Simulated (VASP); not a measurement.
# ScTl2PtN3 (R-3m) in VASP: single point with PBE

Aim: the single point of ScTl2PtN3 with PBE.

Program: VASP 6.6.1. These are calculated values, not measurements. Logs are shortened: lines on timing, memory, paths and dates and some standing lists are left out, and cuts for length are marked.

### Step 1. The cell of the first run

Symmetry: R-3m, No. 166, trigonal system. Conventional cell: a = 4.231 Å, b = 4.231 Å, c = 28.689 Å, α = 90.00°, β = 90.00°, γ = 120.00°. Within 4.3 Å of Sc (site symmetry -3m) lie 6 Tl at 3.10 Å and 6 Sc at 4.23 Å. Tl (site symmetry 3m) has 1 Pt at 2.87 Å and 3 Sc at 3.10 Å and 6 N at 3.57 Å within 3.8 Å. Pt (site symmetry -3m) has 6 N at 2.12 Å and 2 Tl at 2.87 Å within 2.9 Å. N (site symmetry 2/m) has 2 Pt at 2.12 Å and 4 N at 2.12 Å within 2.8 Å.

The cell was generated, and may not be a known phase.

### Step 2. Single point, PBE

File INCAR:

```
SYSTEM = ScTl2PtN3
PREC = Accurate
ENCUT = 600
EDIFF = 1E-6
ISMEAR = 0
SIGMA = 0.15
LREAL = .FALSE.
LASPH = .TRUE.
NELM = 120
ALGO = Normal
ISIF = 2
LWAVE = .FALSE.
LCHARG = .FALSE.
GGA = PE
NBANDS = 40
GGA_COMPAT = .FALSE.
```

File KPOINTS:

```
regular mesh
0
G
  3 3 3
  0 0 0
```

File POSCAR:

```
ScTl2PtN3
1.0
    2.1154095102      1.2213322524      9.5629237582
   -2.1154095102      1.2213322524      9.5629237582
    0.0000000000     -2.4426644981      9.5629237591
Sc Tl Pt N
1 2 1 3
Direct
    0.0000000000      0.0000000000      0.0000000000
    0.3997931825      0.3997931825      0.3997931825
    0.6002068175      0.6002068175      0.6002068175
    0.5000000000      0.5000000000      0.5000000000
    0.0000000000      0.0000000000      0.5000000000
    0.5000000000      0.0000000000      0.0000000000
    0.0000000000      0.5000000000      0.0000000000
```

Potentials or basis: VASP PAW PBE potentials, release 64 (Sc_sv, Tl_d, Pt, N).

Started as:

```
$ cat potpaw_PBE.64/Sc_sv/POTCAR potpaw_PBE.64/Tl_d/POTCAR potpaw_PBE.64/Pt/POTCAR potpaw_PBE.64/N/POTCAR > POTCAR
$ mpirun -np 1 vasp_std > vasp.out
```

OUTCAR:

```text
SYSTEM = ScTl2PtN3
   PREC = Accurate
   ENCUT = 600
   EDIFF = 1E-6
   ISMEAR = 0
   LREAL = .FALSE.
   LASPH = .TRUE.
   NELM = 120
   ISIF = 2
   GGA = PE

 ion  position               nearest neighbor table
   1  0.000  0.000  0.000-   3 3.10   2 3.10   3 3.10   3 3.10   2 3.10   2 3.10
   2  0.400  0.400  0.400-   4 2.87   1 3.10   1 3.10   1 3.10
   3  0.600  0.600  0.600-   4 2.87   1 3.10   1 3.10   1 3.10
   4  0.500  0.500  0.500-   5 2.12   5 2.12   6 2.12   6 2.12   7 2.12   7 2.12   2 2.87   3 2.87

   5  0.000  0.000  0.500-   4 2.12   4 2.12
   6  0.500  0.000  0.000-   4 2.12   4 2.12
   7  0.000  0.500  0.000-   4 2.12   4 2.12

  LATTYP: Found a trigonal (rhomboedric) cell.
 ALAT       =     9.8699605203
 COS(alpha) =     0.9081269637

  Lattice vectors:

 A1 = (   2.1154095102,   1.2213322524,   9.5629237582)
 A2 = (  -2.1154095102,   1.2213322524,   9.5629237582)
 A3 = (   0.0000000000,  -2.4426644981,   9.5629237591)

Analysis of symmetry for initial positions (statically):
=====================================================================
 Subroutine PRICEL returns:
 Original cell was already a primitive cell.

 Routine SETGRP: Setting up the symmetry group for a
 trigonal (rhombohedral) supercell.

 Subroutine GETGRP returns: Found 12 space group operations
 (whereof 12 operations were pure point group operations)
 out of a pool of 12 trial point group operations.

The static configuration has the point symmetry D_3d.

Analysis of symmetry for dynamics (positions and initial velocities):
=====================================================================
 Subroutine PRICEL returns:
 Original cell was already a primitive cell.

 Routine SETGRP: Setting up the symmetry group for a
 trigonal (rhombohedral) supercell.

 Subroutine GETGRP returns: Found 12 space group operations
 (whereof 12 operations were pure point group operations)
 out of a pool of 12 trial point group operations.

The dynamic configuration has the point symmetry D_3d.

 Subroutine INISYM returns: Found 12 space group operations
 (whereof 12 operations are pure point group operations),
 and found     1 'primitive' translations

----------------------------------------------------------------------------------------

                                     Primitive cell

  volume of cell :     148.2416

  direct lattice vectors                    reciprocal lattice vectors
     2.115409510  1.221332252  9.562923758     0.236360855  0.136463003  0.034856843
    -2.115409510  1.221332252  9.562923758    -0.236360855  0.136463003  0.034856843
     0.000000000 -2.442664498  9.562923759     0.000000000 -0.272926006  0.034856843

  length of vectors
     9.869960520  9.869960520  9.869960520     0.275142880  0.275142880  0.275142880

  position of ions in fractional coordinates (direct lattice)
     0.000000000  0.000000000  0.000000000
     0.399793182  0.399793182  0.399793182
     0.600206818  0.600206818  0.600206818
     0.500000000  0.500000000  0.500000000
     1.000000000  1.000000000  0.500000000
     0.500000000  0.000000000  0.000000000
     0.000000000  0.500000000  0.000000000

  ion indices of the primitive-cell ions
   primitive index   ion index
                 1           1
                 2           2
                 3           3
                 4           4
                 5           5
                 6           6
                 7           7

----------------------------------------------------------------------------------------

 KPOINTS: regular mesh

Automatic generation of k-mesh.
 Grid dimensions read from file:
 generate k-points for:    3    3    3

 Generating k-lattice:

  Cartesian coordinates                     Fractional coordinates (reciprocal lattice)
     0.078786952  0.045487668  0.011618948     0.333333333 -0.000000000 -0.000000000
    -0.078786952  0.045487668  0.011618948    -0.000000000  0.333333333 -0.000000000
     0.000000000 -0.090975335  0.011618948    -0.000000000 -0.000000000  0.333333333

  Length of vectors
     0.091714293  0.091714293  0.091714293

  Shift w.r.t. Gamma in fractional coordinates (k-lattice)
     0.000000000  0.000000000  0.000000000

 Subroutine IBZKPT returns following result:
 ===========================================

 Found      6 irreducible k-points:

 Following reciprocal coordinates:
            Coordinates               Weight
  0.000000  0.000000  0.000000      1.000000
  0.333333  0.000000  0.000000      6.000000
  0.333333  0.333333  0.000000      6.000000
 -0.333333  0.333333  0.000000      6.000000
  0.333333  0.333333  0.333333      2.000000
 -0.333333  0.333333  0.333333      6.000000
   k-points           NKPTS =      6   k-points in BZ     NKDIM =      6   number of bands    NBANDS=     40
   number of dos      NEDOS =    301   number of ions     NIONS =      7
   total plane-waves  NPLWV = 512000
   dimension x,y,z NGX =    80 NGY =   80 NGZ =   80
   dimension x,y,z NGXF=   160 NGYF=  160 NGZF=  160
   ions per type =               1   2   1   3
   NGX,Y,Z   is equivalent  to a cutoff of  13.47, 13.47, 13.47 a.u.
   NGXF,Y,Z  is equivalent  to a cutoff of  26.95, 26.95, 26.95 a.u.
 SYSTEM =  ScTl2PtN3
   PREC   = accura    normal or accurate (medium, high low for compatibility)
   ISTART =      0    job   : 0-new  1-cont  2-samecut
   ICHARG =      2    charge: 1-file 2-atom 10-const
   ISPIN  =      1    spin polarized calculation?
   LNONCOLLINEAR =      F non collinear calculations
   LSORBIT =      F    spin-orbit coupling
   LASPH  =      T    aspherical Exc in radial PAW
   ENCUT  =  600.0 eV  44.10 Ry    6.64 a.u.  19.71 19.71 19.71*2*pi/ulx,y,z
   NELM   =    120;   NELMIN=  2; NELMDL= -5     # of ELM steps
   EDIFF  = 0.1E-05   stopping-criterion for ELM
   LREAL  =      F    real-space projection
   EDIFFG = 0.1E-04   stopping-criterion for IOM
   NSW    =      0    number of steps for IOM
   IBRION =     -1    ionic relax: 0-MD 1-quasi-New 2-CG
   NFREE  =      0    steps in history (QN), initial steepest desc. (CG)
   ISIF   =      2    stress and relaxation
   ISYM   =      2    0-nonsym 1-usesym 2-fastsym
   POTIM  = 0.5000    time-step for ionic-motion
   TEBEG  =    0.0;   TEEND  =   0.0 temperature during run
   PSTRESS=    0.0 pullay stress
   NELECT =      62.0000    total number of electrons
   NUPDOWN=      -1.0000    fix difference up-down
   EMIN   =  10.00;   EMAX   =-10.00  energy-range for DOS
   EFERMI =   0.00;   METHOD = LEGACY
   ISMEAR =     0;   SIGMA  =   0.15  broadening in eV -4-tet -1-fermi 0-gaus
   EFERMI_NEDOS =   21; number of points for ismear=-14 and -15
   IALGO  =     38    algorithm
   IMIX   =      4    mixing-type and parameters
     AMIX     =   0.40;   BMIX     =  1.00
     AMIX_MAG =   1.60;   BMIX_MAG =  1.00
  volume/ion in A,a.u.               =      21.18       142.91
  Fermi-wavevector in a.u.,A,eV,Ry     =   1.224283  2.313560 20.393365  1.498870
  Thomas-Fermi vector in A             =   2.359364
   LORBIT       =      0    0 simple, 1 ext, 2 COOP (PROOUT), +10 PAW based schemes
   GGA     = PE    functional components
   LHFCALC =     F    Hartree Fock is set to
   AEXX    =    0.0000 exact exchange contribution
   IVDW    =     0    specifies the selected vdW correction
   LEPSILON=     F    determine dielectric tensor
   LRPA    =     F    only Hartree local field effects (RPA)
 non-spin polarized calculation
 Gauss-broadening in eV      SIGMA  =   0.15
  energy-cutoff  :      600.00
  volume of cell :      148.24
 maximum number of plane-waves:      4985
   NGX = 39   NGY = 39   NGZ = 39

 number of electron      62.0000003 magnetization

 Free energy of the ion-electron system (eV)
  ---------------------------------------------------
  ext. energy  EPLUGINS =         0.00000000
  ---------------------------------------------------
  free energy    TOTEN  =       -30.32160582 eV

  energy without entropy =      -30.24437154  energy(sigma->0) =      -30.28298868

 E-fermi :   4.1342     XC(G=0):  -9.6914

 val. band max:        4.1275596193   @ k =  -0.3333   0.3333   0.0000
 cond. band min:       4.2575043718   @ k =   0.3333   0.0000   0.0000
 fundamental gap:      0.1299447525
 Fermi energy:         4.1342100082

 k-point     1 :       0.0000    0.0000    0.0000
  band No.  band energies     occupation
      1     -46.3736      2.00000
      2     -24.9800      2.00000
      3     -24.9800      2.00000
      4     -24.9732      2.00000
      5     -13.2127      2.00000
      6      -8.3784      2.00000
[... 32 lines left out ...]
     39       7.9296      0.00000
     40       7.9357      0.00000

 k-point     2 :       0.3333    0.0000    0.0000
  band No.  band energies     occupation
      1     -46.3729      2.00000
      2     -24.9938      2.00000
      3     -24.9835      2.00000
      4     -24.9714      2.00000
      5     -12.2230      2.00000
      6      -9.9033      2.00000
[... 32 lines left out ...]
     39       7.1032      0.00000
     40       7.1130      0.00000

 k-point     3 :       0.3333    0.3333    0.0000
  band No.  band energies     occupation
      1     -46.3729      2.00000
      2     -24.9938      2.00000
      3     -24.9835      2.00000
      4     -24.9714      2.00000
      5     -12.2230      2.00000
      6      -9.9033      2.00000
[... 32 lines left out ...]
     39       6.6738      0.00000
     40       7.1140      0.00000

 k-point     4 :      -0.3333    0.3333    0.0000
  band No.  band energies     occupation
      1     -46.3725      2.00000
      2     -24.9930      2.00000
      3     -24.9930      2.00000
      4     -24.9705      2.00000
      5     -10.8816      2.00000
      6     -10.8816      2.00000
[... 32 lines left out ...]
     39       6.3162      0.00000
     40       6.7392      0.00000

 k-point     5 :       0.3333    0.3333    0.3333
  band No.  band energies     occupation
      1     -46.3736      2.00000
      2     -24.9800      2.00000
      3     -24.9800      2.00000
      4     -24.9732      2.00000
      5     -13.2127      2.00000
      6      -8.3784      2.00000
[... 32 lines left out ...]
     39       7.9316      0.00000
     40       7.9317      0.00000

 k-point     6 :      -0.3333    0.3333    0.3333
  band No.  band energies     occupation
      1     -46.3729      2.00000
      2     -24.9938      2.00000
      3     -24.9835      2.00000
      4     -24.9714      2.00000
      5     -12.2230      2.00000
      6      -9.9033      2.00000
[... 32 lines left out ...]
     39       7.1123      0.00000
     40       7.2158      0.00000

------------------------ aborting loop because EDIFF is reached ----------------------------------------

  FORCE on cell =-STRESS in cart. coord.  units (eV):
  Direction    XX          YY          ZZ          XY          YZ          ZX
  --------------------------------------------------------------------------------------
  -------------------------------------------------------------------------------------
  Total       -0.1595259     -0.1595259     -0.1802342     -0.0000000     -0.0000000      0.0000000
  in kB       -1.7241365     -1.7241365     -1.9479484     -0.0000000     -0.0000000      0.0000000
  external PRESSURE =      -1.7987405 kB  Pullay stress =       0.0000000 kB

 VOLUME and BASIS-vectors are now :
 -----------------------------------------------------------------------------
  energy-cutoff  :      600.00
  volume of cell :      148.24
      direct lattice vectors                 reciprocal lattice vectors
     2.115409510  1.221332252  9.562923758     0.236360855  0.136463003  0.034856843
    -2.115409510  1.221332252  9.562923758    -0.236360855  0.136463003  0.034856843
     0.000000000 -2.442664498  9.562923759     0.000000000 -0.272926006  0.034856843

 POSITION                                       TOTAL-FORCE (eV/Angst)
 -----------------------------------------------------------------------------------
      0.00000      0.00000      0.00000         0.000000     -0.000000     -0.000000
      0.00000      0.00000     11.46958         0.000000      0.000000      0.005073
      0.00000      0.00000     17.21920         0.000000     -0.000000     -0.005073
      0.00000      0.00000     14.34439        -0.000000     -0.000000      0.000000
      0.00000     -1.22133      4.78146         0.000000     -0.000000      0.000000
      1.05770      0.61067      4.78146         0.000000     -0.000000     -0.000000
     -1.05770      0.61067      4.78146        -0.000000     -0.000000      0.000000
 -----------------------------------------------------------------------------------
    total drift:                                0.000000      0.000000      0.000000

  FREE ENERGIE OF THE ION-ELECTRON SYSTEM (eV)
  ---------------------------------------------------
  free  energy   TOTEN  =       -30.3216058215 eV

  energy  without entropy=      -30.2443715437  energy(sigma->0) =      -30.28298868
```

It took 5.6 min on 1 thread of Intel Xeon (Emerald Rapids), shared host; peak memory 0.94 GiB.

Results:

| Property | Result |
| --- | --- |
| Free energy | -30.3216 eV |
| Pressure | -0.2 GPa |
| Largest force | 0.005 eV/Å |
| Band gap on the k mesh | zero (bands 31 and 32 overlap by 0.24 eV) |

Forces on the atoms (eV/Å):
```
Sc   0.000  0.000  0.000
Tl   0.000  0.000  0.005
Tl   0.000  0.000 -0.005
Pt   0.000  0.000  0.000
N    0.000  0.000  0.000
N    0.000  0.000  0.000
N    0.000  0.000  0.000
```

Caveat: the k points lie up to 0.58 Å⁻¹ apart; spin-orbit coupling is left out, which moves the levels of the heavy elements.

The gap in the log of VASP goes by the Fermi energy; the results here count the filled bands.